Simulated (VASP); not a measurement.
A run of VASP 6.6.1:

The input INCAR:

```
PREC = Accurate ; ENCUT = 500
EDIFF = 1E-6 ; ISMEAR = 0
SIGMA = 0.02 ; LREAL = False
LASPH = True ; NELM = 120
ALGO = Normal ; ISIF = 2
LWAVE = False ; LCHARG = False
GGA = PS ; NBANDS = 11
GGA_COMPAT = False
```

The input KPOINTS:

```
Automatic mesh
0
Gamma
  9 9 9
```

File POSCAR:

```
BP
1.0
   -0.0165732521      2.2458198840      2.2458198840
    2.2458198840     -0.0165732521      2.2458198840
    2.2458198840      2.2458198840     -0.0165732521
B P
1 1
Direct
   -0.0003565400     -0.0003565400     -0.0003565400
    0.2503565400      0.2503565400      0.2503565400
```

Potentials or basis: VASP PAW PBE potentials, release 64 (B, P).

Launch:

```sh
$ cat potpaw_PBE.64/B/POTCAR potpaw_PBE.64/P/POTCAR > POTCAR
$ mpirun -np 1 vasp_std > vasp.out
```

Hardware: 1 thread of AMD EPYC 9R45 96-Core Processor (Zen 5), on a shared host.

**Question.** Estimate the wall time of this run.

**Answer.** Wall time 10 s on 1 thread of AMD EPYC 9R45 96-Core Processor (Zen 5) (shared host), peak memory 0.11 GiB. Counts: scf iterations 12, k points 85.
